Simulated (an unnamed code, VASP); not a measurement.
Two plane-wave programs on WS2

```xyz
6
Lattice="3.1459 0.0000 0.0000 -1.5729 2.7244 0.0000 0.0000 0.0000 23.5675" Properties=species:S:1:pos:R:3 pbc="T T T"
W     0.0000    1.8163   14.9553
W     1.5729    0.9081    8.6121
S     0.0000    1.8163    7.0454
S     1.5729    0.9081   13.5375
S     0.0000    1.8163   10.1800
S     1.5729    0.9081   16.5220
```

Alike in both runs: task single point; functional PBEsol; k mesh 12 × 12 × 2; occupations gaussian, width 0.05 eV; no spin polarisation.

```csv
,VASP,unnamed code
version,VASP 6.6.1,unnamed code
potentials or method,"VASP PAW PBE potentials, release 64 (W_sv, S)","scalar-relativistic, plane waves, PAW"
plane-wave cutoff (eV),520,420
valence electrons in the cell,52,52
```

The unnamed code gave:

- gap on the k mesh at the Fermi level (eV): 0.97
- least direct gap on the mesh (eV): 1.45
- rms of the force components (eV/Å): 1.025

Task: What did VASP give for the same quantities?

Result: gap on the k mesh at the Fermi level (eV): 1.00; least direct gap on the mesh (eV): 1.46; rms of the force components (eV/Å): 1.032.

VASP's potentials were made for PBE, not for PBEsol. Atom by atom the forces differ by 0.011 eV/Å (rms over components).

Neither program's run includes spin-orbit coupling.

Run times:

- unnamed code: 16 s of wall time on 1 thread of an Intel Xeon Platinum 8488C (Sapphire Rapids), started by `dft run input.yaml --threads 1 --pin off --max-ram 2560MiB --backend cpu --events-out ev --progress --plain --runs-dir out`.

Each run was timed once on a host shared with other jobs, which can slow it. A time includes anything else that the run computed. The unnamed code was a development build.
